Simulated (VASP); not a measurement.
# ZrN: single point with LDA

ZrN:

```xyz
2
Lattice="0.0000 2.2924 2.2924 2.2924 0.0000 2.2924 2.2924 2.2924 0.0000" Properties=species:S:1:pos:R:3 pbc="T T T"
Zr    0.0000    0.0000    0.0000
N     2.2924    2.2924    2.2924
```

```json
{"Program": "VASP 6.6.1", "Task": "single point", "Functional": "LDA", "Potentials or basis": "VASP PAW LDA potentials, release 64 (Zr_sv, N)", "Cutoff": "600 eV", "k mesh": "18 × 18 × 18", "Occupations": "gaussian, width 0.15 eV", "Spin": "collinear spin", "Starting moments": "[0.875, 0.0] μB", "Fixed moment": "0.875 μB"}
```

The pressure is -4.9 GPa, the net moment is 0.88 μB per cell and the site moments are Zr +0.48; N +0.11 μB. The valence electrons inside the program's atomic spheres are Zr 9.90; N 3.67.

Wall time 5.6 min on 1 thread of Oxide Virtual Turin-like Processor, with other jobs on the host, peak memory 0.25 GiB.

Caveat: the cell stands under tension; the total moment is fixed, so each spin has its own Fermi level and the state may be an excited one.
